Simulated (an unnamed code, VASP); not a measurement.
# Two plane-wave programs on ScW

```
Sc W
1.0
     2.93279    0.00000    0.00000
    -1.46639    2.53987    0.00000
     0.00000    0.00000    4.96988
Sc W
1 1
Cartesian
  1.4664 0.8466 0.0000
  0.0000 0.0000 2.4849
```

Change from the starting cell: species swapped into the NbS type (P-6m2, No. 187).

Alike in both runs: functional PBE; k mesh 7 × 7 × 6; occupations gaussian, width 0.2 eV; no spin polarisation.

The unnamed code relaxed the structure, and its values are those at the end. VASP's run is a single point on that final structure, the one shown.

```csv
,VASP,unnamed code
version,VASP 6.6.1,unnamed code
potentials or method,"VASP PAW PBE potentials, release 64 (Sc_sv, W_sv), cutoff 500 eV","scalar-relativistic, plane waves, PAW"
valence electrons in the cell,25,25
```

```csv
,VASP,unnamed code,unnamed code less VASP
gap on the k mesh at the Fermi level (eV),none,none,-
pressure (GPa),0.0,-0.1,-0.16
```

A gap of «none» marks a metal or a gap that the smearing closes.

Spin-orbit coupling is off throughout.

Cost of the runs:

- unnamed code: 30 s of wall time on 1 thread of an Intel Xeon at 2.7 GHz, started by `dft run input.yaml --threads 1 --pin off --max-ram 2560MiB --backend cpu --events-out ev --progress --plain --runs-dir out`.

Each run was timed once on a host shared with other jobs, which can slow it. The unnamed code's time covers its whole relaxation, of 17 steps. The unnamed code was a development build.
